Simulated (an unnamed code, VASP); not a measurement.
## YZr2 in VASP and in the unnamed code

```
Y Zr
1.0
     0.00000    3.90879    3.90879
     3.90879    0.00000    3.90879
     3.90879    3.90879    0.00000
Y Zr
2 4
Direct
  0.00000 0.00000 0.00000
  0.25000 0.25000 0.25000
  0.62500 0.62500 0.62500
  0.12500 0.62500 0.62500
  0.62500 0.62500 0.12500
  0.62500 0.12500 0.62500
```

Alike in both runs: task relaxation of cell and atoms; functional PBE; k mesh 4 × 4 × 4; occupations gaussian, width 0.1 eV; no spin polarisation.

|  | VASP | unnamed code |
| --- | --- | --- |
| version | VASP 6.6.1 | unnamed code |
| potentials or method | VASP PAW PBE potentials, release 64 (Y_sv, Zr_sv) | scalar-relativistic, plane waves, PAW |
| plane-wave cutoff (eV) | 600 | 420 |
| valence electrons in the cell | 70 | 70 |

|  | VASP | unnamed code | unnamed code less VASP |
| --- | --- | --- | --- |
| gap on the k mesh at the Fermi level, each at its own relaxed structure (eV) | none | none | - |
| relaxed volume (Å³/atom) | 26.65 | 26.45 | -0.200 |
| relaxed length of the cell vector where the two differ most in proportion (Å) | 6.093 | 6.077 | -0.0153 |

A gap of «none» marks a metal or a gap that the smearing closes.

Noted on VASP's run: the volume moved by over 15 %.

Time and hardware:

- unnamed code: 17 s of wall time on 1 thread of an Arm Neoverse V1, started by `dft run input.yaml --threads 1 --pin off --max-ram 2560MiB --backend cpu --events-out ev --progress --plain --runs-dir out`.

Each time is that of a single run on a shared host, so it is rough. The unnamed code's time covers its whole relaxation, of 5 steps. The unnamed code was a development build.
